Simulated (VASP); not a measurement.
# CdTe (F-43m) in VASP: relaxation of cell and atoms with PBE

Aim: the relaxation of cell and atoms of CdTe with PBE.

All numbers are computed with VASP 6.6.1; they aren't measurements. Logs are shortened: lines on timing, memory, paths and dates and some standing lists are left out, and cuts for length are marked.

### 1 The cell of the first run

Symmetry: F-43m, No. 216, cubic system. The conventional cell has a = 6.500 Å, b = 6.500 Å, c = 6.500 Å, α = 90.00°, β = 90.00°, γ = 90.00°. Within 3.7 Å of Cd (site symmetry -43m) lie 4 Te at 2.81 Å. Te (site symmetry -43m) has 4 Cd at 2.81 Å within 3.7 Å.

### 2 Relaxation of cell and atoms, PBE

Contents of INCAR:

```
PREC = Accurate
ENCUT = 500
EDIFF = 1E-7
ISMEAR = 0
SIGMA = 0.02
LREAL = False
LASPH = True
NELM = 120
ALGO = Normal
ISIF = 3
LWAVE = False
LCHARG = False
GGA = PE
IBRION = 2
NSW = 100
EDIFFG = -0.002
GGA_COMPAT = False
NELMIN = 4
```

Contents of KPOINTS:

```
Automatic mesh
0
Gamma
  8 8 8
```

Contents of POSCAR:

```
CdTe
1.0
    0.0000000000      3.2500000000      3.2500000000
    3.2500000000      0.0000000000      3.2500000000
    3.2500000000      3.2500000000      0.0000000000
Cd Te
1 1
Direct
    0.0000000000      0.0000000000      0.0000000000
    0.2500000000      0.2500000000      0.2500000000
```

Potentials or basis: VASP PAW PBE potentials, release 64 (Cd, Te).

The run is started by

```
cat potpaw_PBE.64/Cd/POTCAR potpaw_PBE.64/Te/POTCAR > POTCAR
mpirun -np 1 vasp_std > vasp.out
```

OUTCAR:

```text
PREC = Accurate
   ENCUT = 500
   EDIFF = 1E-7
   ISMEAR = 0
   LREAL = False
   LASPH = True
   NELM = 120
   ISIF = 3
   GGA = PE
   IBRION = 2
   NSW = 100
   EDIFFG = -0.002
   NELMIN = 4

 ion  position               nearest neighbor table
   1  0.000  0.000  0.000-   2 2.81   2 2.81   2 2.81   2 2.81
   2  0.250  0.250  0.250-   1 2.81   1 2.81   1 2.81   1 2.81

  LATTYP: Found a face centered cubic cell.
 ALAT       =     6.5000000000

  Lattice vectors:

 A1 = (   0.0000000000,   3.2500000000,   3.2500000000)
 A2 = (   3.2500000000,   0.0000000000,   3.2500000000)
 A3 = (   3.2500000000,   3.2500000000,   0.0000000000)

Analysis of symmetry for initial positions (statically):
=====================================================================
 Subroutine PRICEL returns:
 Original cell was already a primitive cell.

 Routine SETGRP: Setting up the symmetry group for a
 face centered cubic supercell.

 Subroutine GETGRP returns: Found 24 space group operations
 (whereof 24 operations were pure point group operations)
 out of a pool of 48 trial point group operations.

The static configuration has the point symmetry T_d .

Analysis of symmetry for dynamics (positions and initial velocities):
=====================================================================
 Subroutine PRICEL returns:
 Original cell was already a primitive cell.

 Routine SETGRP: Setting up the symmetry group for a
 face centered cubic supercell.

 Subroutine GETGRP returns: Found 24 space group operations
 (whereof 24 operations were pure point group operations)
 out of a pool of 48 trial point group operations.

The dynamic configuration has the point symmetry T_d .

 Subroutine INISYM returns: Found 24 space group operations
 (whereof 24 operations are pure point group operations),
 and found     1 'primitive' translations

----------------------------------------------------------------------------------------

                                     Primitive cell

  volume of cell :      68.6562

  direct lattice vectors                    reciprocal lattice vectors
     0.000000000  3.250000000  3.250000000    -0.153846154  0.153846154  0.153846154
     3.250000000  0.000000000  3.250000000     0.153846154 -0.153846154  0.153846154
     3.250000000  3.250000000  0.000000000     0.153846154  0.153846154 -0.153846154

  length of vectors
     4.596194078  4.596194078  4.596194078     0.266469355  0.266469355  0.266469355

  position of ions in fractional coordinates (direct lattice)
     0.000000000  0.000000000  0.000000000
[... 102 lines left out ...]
   LORBIT       =      0    0 simple, 1 ext, 2 COOP (PROOUT), +10 PAW based schemes
   GGA     = PE    functional components
   LHFCALC =     F    Hartree Fock is set to
   AEXX    =    0.0000 exact exchange contribution
   IVDW    =     0    specifies the selected vdW correction
   LEPSILON=     F    determine dielectric tensor
   LRPA    =     F    only Hartree local field effects (RPA)
 conjugate gradient relaxation of ions
 non-spin polarized calculation
 Gauss-broadening in eV      SIGMA  =   0.02
  energy-cutoff  :      500.00
  volume of cell :       68.66
 maximum number of plane-waves:      1807
 NGX is ok and might be reduce to    36

--------------------------------------- Ionic step        1  -------------------------------------------

 number of electron      17.9999998 magnetization

 Free energy of the ion-electron system (eV)
  ---------------------------------------------------
  ext. energy  EPLUGINS =         0.00000000
  ---------------------------------------------------
  free energy    TOTEN  =        -4.78473238 eV

  energy without entropy =       -4.78473238  energy(sigma->0) =       -4.78473238

------------------------ aborting loop because EDIFF is reached ----------------------------------------

  FORCE on cell =-STRESS in cart. coord.  units (eV):
  Direction    XX          YY          ZZ          XY          YZ          ZX
  --------------------------------------------------------------------------------------
  -------------------------------------------------------------------------------------
  Total        0.9819031      0.9819031      0.9819031      0.0000000      0.0000000     -0.0000000
  in kB       22.9139056     22.9139056     22.9139056      0.0000000      0.0000000     -0.0000000
  external PRESSURE =      22.9139056 kB  Pullay stress =       0.0000000 kB
[... 59 lines left out ...]
--------------------------------------- Ionic step        3  -------------------------------------------

 number of electron      18.0000006 magnetization

 Free energy of the ion-electron system (eV)
  ---------------------------------------------------
  ext. energy  EPLUGINS =         0.00000000
  ---------------------------------------------------
  free energy    TOTEN  =        -4.81180707 eV

  energy without entropy =       -4.81180707  energy(sigma->0) =       -4.81180707

 E-fermi :   1.9232     XC(G=0):  -8.2987

 val. band max:        1.7783183880   @ k =   0.0000   0.0000   0.0000
 cond. band min:       2.3541922751   @ k =   0.0000   0.0000   0.0000
 fundamental gap:      0.5758738872
 Fermi energy:         1.9231954257

 k-point     1 :       0.0000    0.0000    0.0000
  band No.  band energies     occupation
      1      -9.0438      2.00000
      2      -6.3054      2.00000
      3      -6.3054      2.00000
      4      -6.3054      2.00000
      5      -6.0901      2.00000
      6      -6.0901      2.00000
      7       1.7783      2.00000
      8       1.7783      2.00000
      9       1.7783      2.00000
     10       2.3542      0.00000
     11       6.4184      0.00000
     12       6.4184      0.00000
     13       6.4184      0.00000
[... 354 lines left out ...]
  band No.  band energies     occupation
      1      -8.6549      2.00000
      2      -6.2319      2.00000
      3      -6.2222      2.00000
      4      -6.1019      2.00000
      5      -6.0851      2.00000
      6      -5.7077      2.00000
      7      -2.1338      2.00000
      8      -0.0722      2.00000
      9       0.6620      2.00000
     10       4.8664      0.00000
     11       6.4396      0.00000
     12       7.6569      0.00000
     13       8.7919      0.00000

 [... further k-points ...]

------------------------ aborting loop because EDIFF is reached ----------------------------------------

  FORCE on cell =-STRESS in cart. coord.  units (eV):
  Direction    XX          YY          ZZ          XY          YZ          ZX
  --------------------------------------------------------------------------------------
  -------------------------------------------------------------------------------------
  Total        0.0031450      0.0031450      0.0031450      0.0000000     -0.0000000      0.0000000
  in kB        0.0693700      0.0693700      0.0693700      0.0000000     -0.0000000      0.0000000
  external PRESSURE =       0.0693700 kB  Pullay stress =       0.0000000 kB
[... 17 lines left out ...]
  FREE ENERGIE OF THE ION-ELECTRON SYSTEM (eV)
  ---------------------------------------------------
  free  energy   TOTEN  =        -4.8118070703 eV

  energy  without entropy=       -4.8118070703  energy(sigma->0) =       -4.81180707

 reached required accuracy - stopping structural energy minimisation
```

OSZICAR:

```text
N       E                     dE             d eps       ncg     rms          rms(c)
DAV:   1     0.100803323086E+03    0.10080E+03   -0.81209E+03   754   0.116E+03
DAV:   2    -0.914573546987E+00   -0.10172E+03   -0.97184E+02   864   0.271E+02
DAV:   3    -0.497531035707E+01   -0.40607E+01   -0.40513E+01   884   0.567E+01
[... 31 lines left out ...]
DAV:   5    -0.481180229032E+01    0.14187E-04   -0.82717E-05   814   0.117E-01    0.465E-02
DAV:   6    -0.481180767834E+01   -0.53880E-05   -0.23756E-05   802   0.512E-02    0.135E-02
DAV:   7    -0.481180679795E+01    0.88039E-06   -0.18444E-06   879   0.162E-02    0.330E-03
DAV:   8    -0.481180708260E+01   -0.28465E-06   -0.47783E-07   804   0.528E-03    0.139E-03
DAV:   9    -0.481180707027E+01    0.12334E-07   -0.17208E-08   602   0.915E-04
   3 F= -.48118071E+01 E0= -.48118071E+01  d E =-.270747E-01
```

CONTCAR:

```text
CdTe
   1.00000000000000
     0.0000000000000000    3.3116422635932308    3.3116422635932308
     3.3116422635932308   -0.0000000000000000    3.3116422635932308
     3.3116422635932308    3.3116422635932308   -0.0000000000000000
  Cd              Te
     1     1
Direct
     0.0000000000000000    0.0000000000000000    0.0000000000000000
     0.2500000000000000    0.2500000000000000    0.2500000000000000

  0.00000000E+00  0.00000000E+00  0.00000000E+00
  0.00000000E+00  0.00000000E+00  0.00000000E+00
```

Run time: 2.1 min. Hardware: 1 thread of Intel Xeon 8481C, shared host; peak memory 0.23 GiB.

What came out:

- Free energy: -4.8118 eV
- Relaxed volume: 36.32 Å³/atom
- Relaxed cell: a = 4.683 Å, b = 4.683 Å, c = 4.683 Å, α = 60.00°, β = 60.00°, γ = 60.00°
- Space group after relaxing (to 0.1 Å): F-43m (No. 216)
- Energy gained by relaxing: 13.5 meV/atom
- Ionic steps: 3
- Pressure after relaxing: 0.0 GPa
- Band gap on the k mesh: 0.58 eV

Step by step:
```csv
step,energy change (eV),largest force (eV/Å),pressure (GPa),volume (Å³)
1,0.0000,0.0000,2.29,68.66
2,-0.0256,0.0000,-0.47,73.65
3,-0.0271,0.0000,0.01,72.64
```

Final structure:
```
Cd Te
1.0
     0.00000    3.31164    3.31164
     3.31164    0.00000    3.31164
     3.31164    3.31164    0.00000
Cd Te
1 1
Direct
  0.00000 0.00000 0.00000
  0.25000 0.25000 0.25000
```

Levels at points of the mesh, in eV from the valence-band top:
| k point | band 7 | band 8 | band 9 | band 10 | band 11 | band 12 |
| --- | --- | --- | --- | --- | --- | --- |
| (0.00, 0.00, 0.00) | 0.00 | 0.00 | 0.00 | 0.58 | 4.64 | 4.64 |
| (0.50, 0.00, 0.00) | -4.07 | -0.68 | -0.68 | 1.75 | 5.21 | 5.21 |
| (0.50, 0.50, 0.00) | -4.00 | -1.65 | -1.65 | 2.67 | 2.75 | 8.50 |

Caveat: semilocal functionals underestimate gaps, and a narrow one can read as zero; spin-orbit coupling is left out, which moves the levels of the heavy elements.
